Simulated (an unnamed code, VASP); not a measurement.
# C in VASP and in the unnamed code

INCAR

```
PREC     = Accurate       # precision mode
ENCUT    = 520            # plane-wave cutoff, eV
EDIFF    = 1E-7           # SCF threshold, eV
ISMEAR   = 0              # smearing method
SIGMA    = 0.05           # smearing width, eV
LREAL    = F              # projectors in reciprocal space
LASPH    = T              # aspherical terms in the spheres
NELM     = 60             # most SCF steps
ALGO     = Normal         # electronic algorithm
ISIF     = 2              # what is computed and relaxed
LWAVE    = F              # write WAVECAR
LCHARG   = F              # write CHGCAR
GGA      = PE             # functional
IVDW     = 12             # dispersion correction
NBANDS   = 11             # bands
```

File KPOINTS:

```
regular mesh
0
Gamma
  15 15 15
```

The input POSCAR:

```
C
1.0
    1.2324809262      0.7115731945      3.3609366220
   -1.2324809262      0.7115731945      3.3609366220
    0.0000000000     -1.4231463891      3.3609366220
C
2
Direct
    0.1654328111      0.1654328111      0.1759728372
    0.8345671889      0.8345671889      0.8240271628
```

Input for the unnamed code:

```yaml
crystal:
  lattice:
    - [1.2324809262, 0.7115731945, 3.360936622]
    - [-1.2324809262, 0.7115731945, 3.360936622]
    - [0.0, -1.4231463891, 3.360936622]
  atoms:
    - { symbol: C, position: [0.1654328111, 0.1654328111, 0.1759728372] }
    - { symbol: C, position: [0.8345671889, 0.8345671889, 0.8240271628] }
basis:
  ecutwfc: 520.0
kpoints:
  mp_grid: { grid: [15, 15, 15] }
hamiltonian:
  xc: pbe
  pseudopotentials: { kind: paw, paw: { folder: soft_1 } }
  dispersion: d3bj
scf:
  occupations: { method: gaussian, width: 0.05 }
output:
  forces: true
  stress: true
  eigenvalues: true
```

Change from the starting cell: mode 4 frozen in at +0.024 Å and mode 6 at -0.015 Å (largest displacements).

Alike in both runs: task single point; functional PBE; dispersion D3(BJ); k mesh 15 × 15 × 15; occupations gaussian, width 0.05 eV; no spin polarisation.

|  | VASP | unnamed code |
| --- | --- | --- |
| version | VASP 6.6.1 | unnamed code |
| potentials or method | VASP PAW PBE potentials, release 64 (C) | scalar-relativistic, plane waves, PAW |
| plane-wave cutoff (eV) | 520 | 520 |
| valence electrons in the cell | 8 | 8 |

VASP gave:

```
gap on the k mesh at the Fermi level (eV)                     : 0.15
least direct gap on the mesh (eV)                             : 0.15
pressure (GPa)                                                : 0.8
traceless stress, the component that is largest in VASP (GPa) : 3.73
rms of the force components (eV/Å)                            : 1.060
```

Question: Which values does the unnamed code return?

Answer: gap on the k mesh at the Fermi level (eV): 0.15; least direct gap on the mesh (eV): 0.15; pressure (GPa): 0.3; traceless stress, the component that is largest in VASP (GPa): 3.42; rms of the force components (eV/Å): 1.060.

Atom by atom the forces differ by 0.002 eV/Å (rms over components).

Cost of the runs:

- unnamed code: 5.4 s of wall time on 1 thread of an AMD EPYC 9R45 (Zen 5), started by `dft run input.yaml --threads 1 --pin off --max-ram 2048MiB --backend cpu --events-out ev --progress --plain --runs-dir out`.

Each run was timed once on a host shared with other jobs, which can slow it. A run may also have computed things that aren't shown. The unnamed code was a development build.
